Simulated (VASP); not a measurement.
# Ti3S in VASP: notebook

Runs on Ti3S. Level: PBE. Tasks: single point.

Everything below comes from runs of VASP 6.6.1. Logs are shortened: lines on timing, memory, paths and dates and some standing lists are left out, and cuts for length are marked.

### Step 1. The cell of the first run

The cell holds a slab with vacuum, 4 atoms: a = 2.908 Å, b = 2.908 Å, c = 19.306 Å, α = 90.00°, β = 90.00°, γ = 90.00°.

### Step 2. Single point, PBE

Contents of INCAR:

```
SYSTEM = Ti3S
  ALGO = Normal
  DIPOL = 0.5 0.5 0.357
  EDIFF = 1E-6
  ENCUT = 400
  GGA = PE
  GGA_COMPAT = .False.
  IDIPOL = 3
  ISIF = 2
  ISMEAR = 0
  LASPH = .True.
  LCHARG = .True.
  LDIPOL = .True.
  LELF = .True.
  LREAL = .False.
  LVACPOTAV = .True.
  LVHAR = .True.
  LWAVE = .False.
  NBANDS = 29
  NELM = 120
  NELMDL = -8
  PREC = Accurate
  SIGMA = 0.1
```

Contents of KPOINTS:

```
k-points
0
Gamma
  9 9 1
  0 0 0
```

Contents of POSCAR:

```
Ti3S
1.0
    2.9075446938      0.0000000000      0.0000000000
    0.0000000000      2.9075446938      0.0000000000
    0.0000000000      0.0000000000     19.3059826608
Ti S
3 1
Direct
    0.5000000000      0.5000000000      0.2071896609
    0.0000000000      0.0000000000      0.3057583584
    0.5000000000      0.5000000000      0.4043297250
    0.5000000000      0.8333333333      0.5090963382
```

Potentials or basis: VASP PAW PBE potentials, release 64 (Ti_sv, S).

Launch:

```
$ cat potpaw_PBE.64/Ti_sv/POTCAR potpaw_PBE.64/S/POTCAR > POTCAR
$ mpirun -np 1 vasp_std > vasp.out
```

OUTCAR:

```text
SYSTEM = Ti3S
   EDIFF = 1E-6
   ENCUT = 400
   GGA = PE
   ISIF = 2
   ISMEAR = 0
   LASPH = .True.
   LREAL = .False.
   NELM = 120
   NELMDL = -8
   PREC = Accurate

 ion  position               nearest neighbor table
   1  0.500  0.500  0.207-   2 2.80   2 2.80   2 2.80   2 2.80
   2  0.000  0.000  0.306-   1 2.80   1 2.80   1 2.80   1 2.80   3 2.80   3 2.80   3 2.80   3 2.80

   3  0.500  0.500  0.404-   4 2.24   4 2.80   2 2.80   2 2.80   2 2.80   2 2.80
   4  0.500  0.833  0.509-   3 2.24   3 2.80

  LATTYP: Found a simple tetragonal cell.
 ALAT       =     2.9075446938
 C/A-ratio  =     6.6399607552

  Lattice vectors:

 A1 = (   2.9075446938,   0.0000000000,   0.0000000000)
 A2 = (   0.0000000000,   2.9075446938,   0.0000000000)
 A3 = (   0.0000000000,   0.0000000000,  19.3059826608)

Analysis of symmetry for initial positions (statically):
=====================================================================
 Subroutine PRICEL returns:
 Original cell was already a primitive cell.

 Routine SETGRP: Setting up the symmetry group for a
 simple tetragonal supercell.

 Subroutine GETGRP returns: Found  2 space group operations
 (whereof  2 operations were pure point group operations)
 out of a pool of 16 trial point group operations.

The static configuration has the point symmetry C_1h.

Analysis of symmetry for dynamics (positions and initial velocities):
=====================================================================
 Subroutine PRICEL returns:
 Original cell was already a primitive cell.

 Routine SETGRP: Setting up the symmetry group for a
 simple tetragonal supercell.

 Subroutine GETGRP returns: Found  2 space group operations
 (whereof  2 operations were pure point group operations)
 out of a pool of 16 trial point group operations.

The dynamic configuration has the point symmetry C_1h.

 Subroutine INISYM returns: Found  2 space group operations
 (whereof  2 operations are pure point group operations),
 and found     1 'primitive' translations

----------------------------------------------------------------------------------------

                                     Primitive cell

  volume of cell :     163.2092

  direct lattice vectors                    reciprocal lattice vectors
     2.907544694  0.000000000  0.000000000     0.343932804  0.000000000  0.000000000
     0.000000000  2.907544694  0.000000000     0.000000000  0.343932804  0.000000000
     0.000000000  0.000000000 19.305982661     0.000000000  0.000000000  0.051797415

  length of vectors
     2.907544694  2.907544694 19.305982661     0.343932804  0.343932804  0.051797415

  position of ions in fractional coordinates (direct lattice)
     0.500000000  0.500000000  0.207189661
     0.000000000  0.000000000  0.305758358
     0.500000000  0.500000000  0.404329725
     0.500000000  0.833333333  0.509096338

  ion indices of the primitive-cell ions
   primitive index   ion index
                 1           1
                 2           2
                 3           3
                 4           4

----------------------------------------------------------------------------------------

 KPOINTS: k-points

Automatic generation of k-mesh.
 Grid dimensions read from file:
 generate k-points for:    9    9    1

 Generating k-lattice:

  Cartesian coordinates                     Fractional coordinates (reciprocal lattice)
     0.038214756  0.000000000  0.000000000     0.111111111  0.000000000  0.000000000
     0.000000000  0.038214756  0.000000000     0.000000000  0.111111111  0.000000000
     0.000000000  0.000000000  0.051797415     0.000000000  0.000000000  1.000000000

  Length of vectors
     0.038214756  0.038214756  0.051797415

  Shift w.r.t. Gamma in fractional coordinates (k-lattice)
     0.000000000  0.000000000  0.000000000

 Subroutine IBZKPT returns following result:
 ===========================================

 Found     25 irreducible k-points:

 Following reciprocal coordinates:
            Coordinates               Weight
  0.000000  0.000000  0.000000      1.000000
  0.111111  0.000000  0.000000      2.000000
  0.000000  0.111111  0.000000      2.000000
  0.222222  0.000000  0.000000      2.000000
  0.000000  0.222222  0.000000      2.000000
  0.333333  0.000000  0.000000      2.000000
[... 16 lines left out ...]
  0.444444  0.333333  0.000000      4.000000
 -0.333333  0.444444  0.000000      4.000000
   k-points           NKPTS =     25   k-points in BZ     NKDIM =     25   number of bands    NBANDS=     29
   number of dos      NEDOS =    301   number of ions     NIONS =      4
   total plane-waves  NPLWV =  50400
   dimension x,y,z NGX =    20 NGY =   20 NGZ =  126
   dimension x,y,z NGXF=    40 NGYF=   40 NGZF=  252
   ions per type =               3   1
   NGX,Y,Z   is equivalent  to a cutoff of  11.44, 11.44, 10.85 a.u.
   NGXF,Y,Z  is equivalent  to a cutoff of  22.87, 22.87, 21.70 a.u.
 SYSTEM =  Ti3S
   PREC   = accura    normal or accurate (medium, high low for compatibility)
   ISTART =      0    job   : 0-new  1-cont  2-samecut
   ICHARG =      2    charge: 1-file 2-atom 10-const
   ISPIN  =      1    spin polarized calculation?
   LNONCOLLINEAR =      F non collinear calculations
   LSORBIT =      F    spin-orbit coupling
   LASPH  =      T    aspherical Exc in radial PAW
   ENCUT  =  400.0 eV  29.40 Ry    5.42 a.u.   4.74  4.74 31.48*2*pi/ulx,y,z
   NELM   =    120;   NELMIN=  2; NELMDL= -8     # of ELM steps
   EDIFF  = 0.1E-05   stopping-criterion for ELM
   LREAL  =      F    real-space projection
   EDIFFG = 0.1E-04   stopping-criterion for IOM
   NSW    =      0    number of steps for IOM
   IBRION =     -1    ionic relax: 0-MD 1-quasi-New 2-CG
   NFREE  =      0    steps in history (QN), initial steepest desc. (CG)
   ISIF   =      2    stress and relaxation
   ISYM   =      2    0-nonsym 1-usesym 2-fastsym
   POTIM  = 0.5000    time-step for ionic-motion
   TEBEG  =    0.0;   TEEND  =   0.0 temperature during run
   PSTRESS=    0.0 pullay stress
   NELECT =      42.0000    total number of electrons
   NUPDOWN=      -1.0000    fix difference up-down
   EMIN   =  10.00;   EMAX   =-10.00  energy-range for DOS
   EFERMI =   0.00;   METHOD = LEGACY
   ISMEAR =     0;   SIGMA  =   0.10  broadening in eV -4-tet -1-fermi 0-gaus
   EFERMI_NEDOS =   21; number of points for ismear=-14 and -15
   IALGO  =     38    algorithm
   IMIX   =      4    mixing-type and parameters
     AMIX     =   0.40;   BMIX     =  1.00
     AMIX_MAG =   1.60;   BMIX_MAG =  1.00
  volume/ion in A,a.u.               =      40.80       275.35
  Fermi-wavevector in a.u.,A,eV,Ry     =   1.041301  1.967774 14.752908  1.084308
  Thomas-Fermi vector in A             =   2.175916
   LORBIT       =      0    0 simple, 1 ext, 2 COOP (PROOUT), +10 PAW based schemes
   GGA     = PE    functional components
   LHFCALC =     F    Hartree Fock is set to
   AEXX    =    0.0000 exact exchange contribution
   IVDW    =     0    specifies the selected vdW correction
   LEPSILON=     F    determine dielectric tensor
   LRPA    =     F    only Hartree local field effects (RPA)
 non-spin polarized calculation
 Gauss-broadening in eV      SIGMA  =   0.10
  energy-cutoff  :      400.00
  volume of cell :      163.21
 maximum number of plane-waves:      2987
   NGX =  9   NGY =  9   NGZ = 63

 dipolmoment           0.000000      0.000000     -0.187871 electrons x Angstroem

 number of electron      42.0000020 magnetization

 dipolmoment           0.000000      0.000000      0.091195 electrons x Angstroem

 Free energy of the ion-electron system (eV)
  ---------------------------------------------------
  ext. energy  EPLUGINS =         0.00000000
  ---------------------------------------------------
  free energy    TOTEN  =       -26.86118755 eV

  energy without entropy =      -26.82756470  energy(sigma->0) =      -26.84437613

 E-fermi :   0.5953     XC(G=0):  -5.6027

 val. band max:        0.5842719055   @ k =   0.0000   0.4444   0.0000
 cond. band min:       0.6292051982   @ k =   0.1111   0.0000   0.0000
 fundamental gap:      0.0449332927
 Fermi energy:         0.5952598040

 k-point     1 :       0.0000    0.0000    0.0000
  band No.  band energies     occupation
      1     -56.2123      2.00000
      2     -56.0086      2.00000
      3     -55.7188      2.00000
      4     -32.6405      2.00000
      5     -32.3505      2.00000
      6     -32.2768      2.00000
[... 21 lines left out ...]
     28       3.1204      0.00000
     29       3.1345      0.00000

 k-point     2 :       0.1111    0.0000    0.0000
  band No.  band energies     occupation
      1     -56.2065      2.00000
      2     -56.0023      2.00000
      3     -55.7162      2.00000
      4     -32.6339      2.00000
      5     -32.3653      2.00000
      6     -32.2709      2.00000
[... 21 lines left out ...]
     28       3.0362      0.00000
     29       3.1994      0.00000

 k-point     3 :       0.0000    0.1111    0.0000
  band No.  band energies     occupation
      1     -56.2064      2.00000
      2     -56.0023      2.00000
      3     -55.7162      2.00000
      4     -32.6336      2.00000
      5     -32.3733      2.00000
      6     -32.2991      2.00000
[... 21 lines left out ...]
     28       3.0315      0.00000
     29       3.1394      0.00000

 k-point     4 :       0.2222    0.0000    0.0000
  band No.  band energies     occupation
      1     -56.1918      2.00000
      2     -55.9862      2.00000
      3     -55.7099      2.00000
      4     -32.6232      2.00000
      5     -32.4345      2.00000
      6     -32.3147      2.00000
[... 597 lines left out ...]
     28       3.1322      0.00000
     29       3.5753      0.00000

 k-point    23 :       0.4444    0.3333    0.0000
  band No.  band energies     occupation
      1     -56.1343      2.00000
      2     -55.9243      2.00000
      3     -55.6690      2.00000
      4     -32.5745      2.00000
      5     -32.5606      2.00000
      6     -32.5010      2.00000
[... 21 lines left out ...]
     28       3.3215      0.00000
     29       3.6944      0.00000

 k-point    24 :      -0.3333    0.4444    0.0000
  band No.  band energies     occupation
      1     -56.1342      2.00000
      2     -55.9242      2.00000
      3     -55.6690      2.00000
      4     -32.6129      2.00000
      5     -32.5573      2.00000
      6     -32.4709      2.00000
[... 21 lines left out ...]
     28       3.5600      0.00000
     29       3.7794      0.00000

 [... further k-points ...]
[... 5 lines left out ...]
  --------------------------------------------------------------------------------------
  -------------------------------------------------------------------------------------
  Total       -0.4871519      0.2088084      1.5178091      0.0000000      1.3004587      0.0000000
  in kB       -4.7822279      2.0498109     14.8998888      0.0000000     12.7662232      0.0000000
  external PRESSURE =       4.0558239 kB  Pullay stress =       0.0000000 kB

 VOLUME and BASIS-vectors are now :
 -----------------------------------------------------------------------------
  energy-cutoff  :      400.00
  volume of cell :      163.21
      direct lattice vectors                 reciprocal lattice vectors
     2.907544694  0.000000000  0.000000000     0.343932804  0.000000000  0.000000000
     0.000000000  2.907544694  0.000000000     0.000000000  0.343932804  0.000000000
     0.000000000  0.000000000 19.305982661     0.000000000  0.000000000  0.051797415

 POSITION                                       TOTAL-FORCE (eV/Angst)
 -----------------------------------------------------------------------------------
      1.45377      1.45377      4.00000         0.000000      0.013986      0.054041
      0.00000      0.00000      5.90297         0.000000      0.000853     -1.056693
      1.45377      1.45377      7.80598         0.000000     -0.686814      0.997014
      1.45377      2.42295      9.82861         0.000000      0.671975      0.005639
 -----------------------------------------------------------------------------------
    total drift:                                0.000000      0.000116      0.000410

  FREE ENERGIE OF THE ION-ELECTRON SYSTEM (eV)
  ---------------------------------------------------
  free  energy   TOTEN  =       -26.8611875547 eV

  energy  without entropy=      -26.8275647015  energy(sigma->0) =      -26.84437613

 vacuum level on the upper side and lower side of the slab         6.294         4.342
```

Run time: 2.7 min. Hardware: 1 thread of Intel Xeon 8481C, shared host; peak memory 0.25 GiB.

What came out:

```
Free energy            : -26.8612 eV
Largest force          : 1.211 eV/Å
Band gap on the k mesh : zero (bands 21 and 22 overlap by 0.79 eV)
```

Forces in eV/Å, atoms in the order of the input:
```
Ti   0.000  0.014  0.054
Ti   0.000  0.001 -1.057
Ti   0.000 -0.687  0.997
S    0.000  0.672  0.006
```

### Step 3. Single point, PBE

Contents of INCAR:

```
PREC = Accurate
ENCUT = 400
EDIFF = 1E-6
ISMEAR = 0
SIGMA = 0.1
LREAL = False
LASPH = True
NELM = 120
ALGO = Normal
ISIF = 2
LWAVE = False
LCHARG = False
LDIPOL = True
IDIPOL = 3
DIPOL = 0.5 0.5 0.350
GGA = PE
NBANDS = 29
GGA_COMPAT = False
NELMDL = -8
```

Contents of KPOINTS:

```
Automatic mesh
0
Gamma
  9 9 1
```

POSCAR: that of step 2 with these lines changed.

```diff
@@ -11,2 +11,2 @@
     0.5000000000      0.5000000000      0.4043297250
-    0.5000000000      0.8333333333      0.5090963382
+    0.8333333333      1.0000000000      0.4822453277
```

Potentials or basis: VASP PAW PBE potentials, release 64 (Ti_sv, S).

Launch:

```
$ cat potpaw_PBE.64/Ti_sv/POTCAR potpaw_PBE.64/S/POTCAR > POTCAR
$ mpirun -np 1 vasp_std > vasp.out
```

Wall time 6 min (1 thread of Intel Xeon 8481C, shared host); peak memory 0.24 GiB.

It converged, with:

| Quantity | Value |
| --- | --- |
| Free energy | -27.6238 eV |
| Largest force | 1.489 eV/Å |
| Band gap on the k mesh | zero (bands 21 and 22 overlap by 0.33 eV) |

Forces on the atoms (eV/Å):
```
Ti   0.008  0.000  0.064
Ti   0.035  0.000 -0.824
Ti  -1.298  0.000  0.730
S    1.256  0.000  0.030
```

Levels at points of the mesh, in eV from the Fermi level:
```csv
k point,band 18,band 19,band 20,band 21,band 22,band 23,band 24,band 25
"(0.00, 0.00, 0.00)",-1.14,-0.92,-0.29,0.05,0.50,0.94,1.29,1.35
```

The gap in the log of VASP goes by the Fermi energy; the results here count the filled bands.